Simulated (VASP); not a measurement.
# As (Fm-3m) in VASP: relaxation of cell and atoms with RPBE

Aim: the relaxation of cell and atoms of As with RPBE.

Everything below comes from runs of VASP 6.6.1. Logs are shortened: lines on timing, memory, paths and dates and some standing lists are left out, and cuts for length are marked.

## Step 1: The cell of the first run

Symmetry: Fm-3m, No. 225, cubic system. The conventional cell has a = 4.183 Å, b = 4.183 Å, c = 4.183 Å, α = 90.00°, β = 90.00°, γ = 90.00°. Within 3.9 Å of As (site symmetry m-3m) lie 12 As at 2.96 Å.

This isn't the form of As at room conditions, which is rhombohedral.

## Step 2: Relaxation of cell and atoms, RPBE

File INCAR:

```
SYSTEM = As
  PREC = Accurate
  ENCUT = 500
  EDIFF = 1E-7
  ISMEAR = -1
  SIGMA = 0.1
  LREAL = .FALSE.
  LASPH = .TRUE.
  NELM = 120
  ALGO = Normal
  ISIF = 3
  LWAVE = .FALSE.
  LCHARG = .FALSE.
  GGA = RP
  IBRION = 2
  NSW = 80
  EDIFFG = -0.01
  GGA_COMPAT = .FALSE.
  NELMIN = 4
```

File KPOINTS:

```
Automatic mesh
0
G
  13 13 13
  0 0 0
```

File POSCAR:

```
As
1.0
    0.0000000000      2.0916114635      2.0916114635
    2.0916114635      0.0000000000      2.0916114635
    2.0916114635      2.0916114635      0.0000000000
As
1
Direct
    0.0000000000      0.0000000000      0.0000000000
```

Potentials or basis: VASP PAW PBE potentials, release 64 (As).

Run with:

```bash
$ cat potpaw_PBE.64/As/POTCAR > POTCAR
$ mpirun -np 1 vasp_std > vasp.out
```

OUTCAR:

```text
SYSTEM = As
   PREC = Accurate
   ENCUT = 500
   EDIFF = 1E-7
   ISMEAR = -1
   LREAL = .FALSE.
   LASPH = .TRUE.
   NELM = 120
   ISIF = 3
   GGA = RP
   IBRION = 2
   NSW = 80
   EDIFFG = -0.01
   NELMIN = 4

 ion  position               nearest neighbor table
   1  0.000  0.000  0.000-

  LATTYP: Found a face centered cubic cell.
 ALAT       =     4.1832229270

  Lattice vectors:

 A1 = (   0.0000000000,   2.0916114635,   2.0916114635)
 A2 = (   2.0916114635,   0.0000000000,   2.0916114635)
 A3 = (   2.0916114635,   2.0916114635,   0.0000000000)

Analysis of symmetry for initial positions (statically):
=====================================================================
 Subroutine PRICEL returns:
 Original cell was already a primitive cell.

 Routine SETGRP: Setting up the symmetry group for a
 face centered cubic supercell.

 Subroutine GETGRP returns: Found 48 space group operations
 (whereof 48 operations were pure point group operations)
 out of a pool of 48 trial point group operations.

The static configuration has the point symmetry O_h .

Analysis of symmetry for dynamics (positions and initial velocities):
=====================================================================
 Subroutine PRICEL returns:
 Original cell was already a primitive cell.

 Routine SETGRP: Setting up the symmetry group for a
 face centered cubic supercell.

 Subroutine GETGRP returns: Found 48 space group operations
 (whereof 48 operations were pure point group operations)
 out of a pool of 48 trial point group operations.

The dynamic configuration has the point symmetry O_h .

 Subroutine INISYM returns: Found 48 space group operations
 (whereof 48 operations are pure point group operations),
 and found     1 'primitive' translations

----------------------------------------------------------------------------------------

                                     Primitive cell

  volume of cell :      18.3009

  direct lattice vectors                    reciprocal lattice vectors
     0.000000000  2.091611464  2.091611464    -0.239050134  0.239050134  0.239050134
     2.091611464  0.000000000  2.091611464     0.239050134 -0.239050134  0.239050134
     2.091611464  2.091611464  0.000000000     0.239050134  0.239050134 -0.239050134

  length of vectors
     2.957985299  2.957985299  2.957985299     0.414046977  0.414046977  0.414046977

  position of ions in fractional coordinates (direct lattice)
     0.000000000  0.000000000  0.000000000

  ion indices of the primitive-cell ions
   primitive index   ion index
                 1           1

----------------------------------------------------------------------------------------

 KPOINTS: Automatic mesh

Automatic generation of k-mesh.
 Grid dimensions read from file:
 generate k-points for:   13   13   13

 Generating k-lattice:

  Cartesian coordinates                     Fractional coordinates (reciprocal lattice)
    -0.018388472  0.018388472  0.018388472     0.076923077  0.000000000  0.000000000
     0.018388472 -0.018388472  0.018388472     0.000000000  0.076923077  0.000000000
     0.018388472  0.018388472 -0.018388472     0.000000000  0.000000000  0.076923077

  Length of vectors
     0.031849767  0.031849767  0.031849767

  Shift w.r.t. Gamma in fractional coordinates (k-lattice)
     0.000000000  0.000000000  0.000000000

 Subroutine IBZKPT returns following result:
 ===========================================

 Found     84 irreducible k-points:

 Following reciprocal coordinates:
            Coordinates               Weight
  0.000000  0.000000  0.000000      1.000000
  0.076923  0.000000  0.000000      8.000000
  0.153846  0.000000  0.000000      8.000000
  0.230769  0.000000  0.000000      8.000000
  0.307692  0.000000  0.000000      8.000000
  0.384615  0.000000  0.000000      8.000000
[... 16 lines left out ...]
  0.384615  0.153846  0.000000     24.000000
  0.461538  0.153846  0.000000     24.000000
 [... further k-points ...]
   k-points           NKPTS =     84   k-points in BZ     NKDIM =     84   number of bands    NBANDS=      6
   number of dos      NEDOS =    301   number of ions     NIONS =      1
   total plane-waves  NPLWV =  13824
   dimension x,y,z NGX =    24 NGY =   24 NGZ =   24
   dimension x,y,z NGXF=    48 NGYF=   48 NGZF=   48
   ions per type =               1
   NGX,Y,Z   is equivalent  to a cutoff of  13.49, 13.49, 13.49 a.u.
   NGXF,Y,Z  is equivalent  to a cutoff of  26.98, 26.98, 26.98 a.u.
 SYSTEM =  As
   PREC   = accura    normal or accurate (medium, high low for compatibility)
   ISTART =      0    job   : 0-new  1-cont  2-samecut
   ICHARG =      2    charge: 1-file 2-atom 10-const
   ISPIN  =      1    spin polarized calculation?
   LNONCOLLINEAR =      F non collinear calculations
   LSORBIT =      F    spin-orbit coupling
   LASPH  =      T    aspherical Exc in radial PAW
   ENCUT  =  500.0 eV  36.75 Ry    6.06 a.u.   5.39  5.39  5.39*2*pi/ulx,y,z
   NELM   =    120;   NELMIN=  4; NELMDL= -5     # of ELM steps
   EDIFF  = 0.1E-06   stopping-criterion for ELM
   LREAL  =      F    real-space projection
   EDIFFG = -.1E-01   stopping-criterion for IOM
   NSW    =     80    number of steps for IOM
   IBRION =      2    ionic relax: 0-MD 1-quasi-New 2-CG
   NFREE  =      1    steps in history (QN), initial steepest desc. (CG)
   ISIF   =      3    stress and relaxation
   ISYM   =      2    0-nonsym 1-usesym 2-fastsym
   POTIM  = 0.5000    time-step for ionic-motion
   TEBEG  =    0.0;   TEEND  =   0.0 temperature during run
   PSTRESS=    0.0 pullay stress
   NELECT =       5.0000    total number of electrons
   NUPDOWN=      -1.0000    fix difference up-down
   EMIN   =  10.00;   EMAX   =-10.00  energy-range for DOS
   EFERMI =   0.00;   METHOD = LEGACY
   ISMEAR =    -1;   SIGMA  =   0.10  broadening in eV -4-tet -1-fermi 0-gaus
   EFERMI_NEDOS =   21; number of points for ismear=-14 and -15
   IALGO  =     38    algorithm
   IMIX   =      4    mixing-type and parameters
     AMIX     =   0.40;   BMIX     =  1.00
     AMIX_MAG =   1.60;   BMIX_MAG =  1.00
  volume/ion in A,a.u.               =      18.30       123.50
  Fermi-wavevector in a.u.,A,eV,Ry     =   1.062284  2.007425 15.353447  1.128447
  Thomas-Fermi vector in A             =   2.197729
   LORBIT       =      0    0 simple, 1 ext, 2 COOP (PROOUT), +10 PAW based schemes
   GGA     = RP    functional components
   LHFCALC =     F    Hartree Fock is set to
   AEXX    =    0.0000 exact exchange contribution
   IVDW    =     0    specifies the selected vdW correction
   LEPSILON=     F    determine dielectric tensor
   LRPA    =     F    only Hartree local field effects (RPA)
 conjugate gradient relaxation of ions
 non-spin polarized calculation
  energy-cutoff  :      500.00
  volume of cell :       18.30
 maximum number of plane-waves:       487
 NGX is ok and might be reduce to    24

--------------------------------------- Ionic step        1  -------------------------------------------

 number of electron       4.9999999 magnetization

 Free energy of the ion-electron system (eV)
  ---------------------------------------------------
  ext. energy  EPLUGINS =         0.00000000
  ---------------------------------------------------
  free energy    TOTEN  =        -3.71226917 eV

  energy without entropy =       -3.69118475  energy(sigma->0) =       -3.70172696

------------------------ aborting loop because EDIFF is reached ----------------------------------------

  FORCE on cell =-STRESS in cart. coord.  units (eV):
  Direction    XX          YY          ZZ          XY          YZ          ZX
  --------------------------------------------------------------------------------------
  -------------------------------------------------------------------------------------
  Total        0.7549018      0.7549018      0.7549018      0.0000000     -0.0000000      0.0000000
  in kB       66.0888248     66.0888248     66.0888248      0.0000000     -0.0000000      0.0000000
  external PRESSURE =      66.0888248 kB  Pullay stress =       0.0000000 kB

 VOLUME and BASIS-vectors are now :
 -----------------------------------------------------------------------------
  energy-cutoff  :      500.00
  volume of cell :       18.30
      direct lattice vectors                 reciprocal lattice vectors
     0.000000000  2.091611464  2.091611464    -0.239050134  0.239050134  0.239050134
     2.091611464  0.000000000  2.091611464     0.239050134 -0.239050134  0.239050134
     2.091611464  2.091611464  0.000000000     0.239050134  0.239050134 -0.239050134
[... 36 lines left out ...]
 POSITION                                       TOTAL-FORCE (eV/Angst)
 -----------------------------------------------------------------------------------
      4.33557      4.33557      4.33557         0.000000      0.000000      0.000000
 -----------------------------------------------------------------------------------
    total drift:                               -0.000000     -0.000000      0.000000

  FREE ENERGIE OF THE ION-ELECTRON SYSTEM (eV)
  ---------------------------------------------------
  free  energy   TOTEN  =        -3.7355377899 eV

  energy  without entropy=       -3.7128730704  energy(sigma->0) =       -3.72420543

--------------------------------------- Ionic step        3  -------------------------------------------

 number of electron       5.0000001 magnetization

 Free energy of the ion-electron system (eV)
  ---------------------------------------------------
  ext. energy  EPLUGINS =         0.00000000
  ---------------------------------------------------
  free energy    TOTEN  =        -3.74004559 eV

  energy without entropy =       -3.71832446  energy(sigma->0) =       -3.72918503

 E-fermi :   6.2244     XC(G=0): -10.5879

 val. band max:        6.1866611615   @ k =  -0.4615   0.4615   0.0769
 cond. band min:       6.2946005701   @ k =  -0.3846   0.4615   0.0769
 fundamental gap:      0.1079394086
 Fermi energy:         6.2244486974

 k-point     1 :       0.0000    0.0000    0.0000
  band No.  band energies     occupation
      1      -8.5818      2.00000
      2      11.7562      0.00000
      3      11.7562      0.00000
      4      11.7562      0.00000
      5      18.4215      0.00000
      6      18.4215      0.00000

 k-point     2 :       0.0769    0.0000    0.0000
  band No.  band energies     occupation
      1      -8.4473      2.00000
      2      10.6787      0.00000
      3      11.6091      0.00000
      4      11.6091      0.00000
      5      17.8381      0.00000
      6      18.7051      0.00000
[... 181 lines left out ...]
 k-point    23 :       0.3846    0.1538    0.0000
  band No.  band energies     occupation
      1      -5.7035      2.00000
      2       3.1102      2.00000
      3       8.4301      0.00000
      4       8.9029      0.00000
      5      14.7136      0.00000
      6      18.1678      0.00000

 k-point    24 :       0.4615    0.1538    0.0000
  band No.  band energies     occupation
      1      -4.6693      2.00000
      2       1.2582      2.00000
      3       7.7801      0.00000
      4       8.9432      0.00000
      5      14.5603      0.00000
      6      18.6625      0.00000

 [... further k-points ...]

------------------------ aborting loop because EDIFF is reached ----------------------------------------

  FORCE on cell =-STRESS in cart. coord.  units (eV):
  Direction    XX          YY          ZZ          XY          YZ          ZX
  --------------------------------------------------------------------------------------
  -------------------------------------------------------------------------------------
  Total        0.0014520      0.0014520      0.0014520      0.0000000      0.0000000     -0.0000000
  in kB        0.1178712      0.1178712      0.1178712      0.0000000      0.0000000     -0.0000000
  external PRESSURE =       0.1178712 kB  Pullay stress =       0.0000000 kB

 VOLUME and BASIS-vectors are now :
 -----------------------------------------------------------------------------
  energy-cutoff  :      500.00
  volume of cell :       19.74
      direct lattice vectors                 reciprocal lattice vectors
     0.000000000  2.144907595  2.144907595    -0.233110275  0.233110275  0.233110275
     2.144907595 -0.000000000  2.144907595     0.233110275 -0.233110275  0.233110275
     2.144907595  2.144907595  0.000000000     0.233110275  0.233110275 -0.233110275

 POSITION                                       TOTAL-FORCE (eV/Angst)
 -----------------------------------------------------------------------------------
      0.00000      0.00000      0.00000         0.000000      0.000000     -0.000000
 -----------------------------------------------------------------------------------
    total drift:                               -0.000000      0.000000     -0.000000

  FREE ENERGIE OF THE ION-ELECTRON SYSTEM (eV)
  ---------------------------------------------------
  free  energy   TOTEN  =        -3.7400455883 eV

  energy  without entropy=       -3.7183244631  energy(sigma->0) =       -3.72918503

 reached required accuracy - stopping structural energy minimisation
```

Run time: 14 s. Hardware: 1 thread of Intel Xeon 8481C, shared host; peak memory 0.14 GiB.

What came out:

```
Free energy                           : -3.7400 eV
Relaxed volume                        : 19.74 Å³/atom
Relaxed cell                          : a = 3.033 Å, b = 3.033 Å, c = 3.033 Å, α = 60.00°, β = 60.00°, γ = 60.00°
Space group after relaxing (to 0.1 Å) : Fm-3m (No. 225)
Energy gained by relaxing             : 27.8 meV/atom
Ionic steps                           : 3
Pressure after relaxing               : 0.0 GPa
Band gap on the k mesh                : zero (an odd number of electrons rules out a gap without spin polarisation)
```

The path:
```
step  energy change (eV)  largest force (eV/Å)  pressure (GPa)  volume (Å³)
   1              0.0000                0.0000            6.61        18.30
   2             -0.0233                0.0000           -2.20        20.37
   3             -0.0278                0.0000            0.01        19.74
```

Final structure:
```
As
1.0
     0.00000    2.14491    2.14491
     2.14491    0.00000    2.14491
     2.14491    2.14491    0.00000
As
1
Cartesian
  0.0000 0.0000 0.0000
```

Caveat: the PAW data sets were made with another functional, which shifts forces and pressure a little; an odd number of electrons without spin polarisation forces a metal; a magnetic or distorted state may lie lower.

The gap in the log of VASP goes by the Fermi energy; the results here count the filled bands.